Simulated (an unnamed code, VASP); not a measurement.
Two plane-wave programs on Ge

The input INCAR:

```
SYSTEM = Ge
ALGO     = Normal         ! electronic algorithm
EDIFF    = 1E-6           ! SCF threshold, eV
EDIFFG   = -0.002         ! ionic threshold
ENCUT    = 520            ! plane-wave cutoff, eV
IBRION   = 2              ! ionic algorithm
ISIF     = 2              ! what is computed and relaxed
ISMEAR   = 0              ! smearing method
LASPH    = .TRUE.         ! aspherical terms in the spheres
LCHARG   = .FALSE.        ! write CHGCAR
LREAL    = .FALSE.        ! projectors in reciprocal space
LWAVE    = .FALSE.        ! write WAVECAR
NELM     = 60             ! most SCF steps
NSW      = 60             ! ionic steps
PREC     = Accurate       ! precision mode
SIGMA    = 0.1            ! smearing width, eV
```

Contents of KPOINTS:

```
k-points
0
G
  12 12 12
  0 0 0
```

Contents of POSCAR:

```
Ge
1.0
    0.0000000000      2.7827512466      2.7827512466
    2.7827512466      0.0000000000      2.7827512466
    2.7827512466      2.7827512466      0.0000000000
Ge
2
Direct
    0.0000000000      0.0000000000      0.0000000000
    0.2500000000      0.2500000000      0.2500000000
```

Input for the unnamed code:

```yaml
crystal:
  lattice:
    - [0.0, 2.7827512466, 2.7827512466]
    - [2.7827512466, 0.0, 2.7827512466]
    - [2.7827512466, 2.7827512466, 0.0]
  atoms:
    - { symbol: Ge, position: [0.0, 0.0, 0.0] }
    - { symbol: Ge, position: [0.25, 0.25, 0.25] }
basis:
  ecutwfc: 420
kpoints:
  mp_grid: { grid: [12, 12, 12] }
hamiltonian:
  xc: lda
  pseudopotentials: { kind: paw }
scf:
  occupations: { method: gaussian, width: 0.1 }
output:
  forces: true
  stress: true
  eigenvalues: true
  write_density: true
  write_potential: true
  elf: true
  volumetric_format: npy
relax:
  adjacent_minimum: "off"
  f_tol: 0.002
  max_steps: 40
```

Change from the starting cell: strained cell.

Alike in both runs: task relaxation of the atoms; functional LDA; k mesh 12 × 12 × 12; occupations gaussian, width 0.1 eV; no spin polarisation.

|  | VASP | unnamed code |
| --- | --- | --- |
| version | VASP 6.6.1 | unnamed code |
| potentials or method | VASP PAW LDA potentials, release 64 (Ge_d) | scalar-relativistic, plane waves, PAW |
| plane-wave cutoff (eV) | 520 | 420 |
| valence electrons in the cell | 28 | 28 |

|  | VASP | unnamed code | unnamed code less VASP |
| --- | --- | --- | --- |
| gap on the k mesh at the Fermi level, each at its own relaxed structure (eV) | 0.22 | 0.20 | -0.022 |

LDA's correlation is that of Perdew and Zunger in VASP and of Perdew and Wang (1992) in the unnamed code. The unnamed code's warnings: stress scf threshold loose.

Noted on VASP's run: the relaxation stopped at its first step, so nothing moved.

Time and hardware:

|  | unnamed code | VASP |
| --- | --- | --- |
| wall time | 0.9 s | not given |
| run on | 4 threads | 1 core |
| processor | Intel Xeon 6975P-C (Granite Rapids) | Intel Xeon Platinum 8375C (Ice Lake) |
| launch command | `dft run input.yaml --threads 4 --pin off --max-ram 8192MiB --backend cpu --events-out ev --progress --plain --runs-dir out` | `mpirun -np 1 vasp_std > vasp.out` |

Each run was timed once on a shared host, so it is rough. The unnamed code's time covers its whole relaxation. The unnamed code was a development build.
